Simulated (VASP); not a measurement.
## B: single point with PBE

B:

```
CELL_PARAMETERS angstrom
2.97525 0.00000 0.00000
-1.48762 2.57664 0.00000
0.00000 0.00000 5.37779
ATOMIC_POSITIONS crystal
B 0.33333 0.66667 0.09356
B 0.66667 0.33333 0.59356
B 0.33333 0.66667 0.40641
B 0.66667 0.33333 0.90641
B 0.00000 0.00000 0.50003
B 0.00000 0.00000 0.00003
```

This isn't the form of B at room conditions, which is rhombohedral.

```yaml
Program: VASP 6.6.1
Task: single point
Functional: PBE
Potentials_or_basis: VASP PAW PBE potentials, release 64 (B)
Cutoff: 500 eV
k_mesh: 6 × 6 × 4
Occupations: gaussian, width 0.1 eV
Spin: no spin polarisation
```

| Quantity | Value |
| --- | --- |
| Pressure | 0.0 GPa |
| Largest force | 0.006 eV/Å |
| Band gap on the k mesh | zero (bands 9 and 10 overlap by 2.33 eV) |

Forces on the atoms (eV/Å):
```
B    0.000  0.000 -0.005
B    0.000  0.000 -0.005
B    0.000  0.000  0.006
B    0.000  0.000  0.006
B    0.000  0.000 -0.001
B    0.000  0.000 -0.001
```

Stress tensor (GPa, compression positive):
```
0.00 0.00 0.00
0.00 0.00 0.00
0.00 0.00 0.11
```

Levels at points of the mesh, in eV from the Fermi level:
| k point | band 6 | band 7 | band 8 | band 9 | band 10 | band 11 | band 12 | band 13 |
| --- | --- | --- | --- | --- | --- | --- | --- | --- |
| (0.00, 0.00, 0.00) | -2.28 | -1.34 | -1.34 | -0.65 | -0.65 | 0.43 | 1.20 | 1.20 |
| (0.50, 0.00, 0.00) | -6.65 | -6.63 | -4.86 | -0.50 | 0.86 | 2.32 | 3.01 | 3.15 |
| (0.00, 0.00, 0.50) | -1.81 | -1.81 | -1.81 | 0.07 | 0.07 | 0.07 | 0.07 | 4.10 |
| (0.50, 0.00, 0.50) | -5.94 | -4.82 | -4.82 | -1.29 | -1.29 | 2.00 | 2.00 | 6.00 |

Wall time 23 s on 1 thread of Intel Xeon 8259CL, with other jobs on the host, peak memory 0.15 GiB.

Caveat: the k points lie up to 0.41 Å⁻¹ apart, too coarse for converged energies and pressures of a metal.
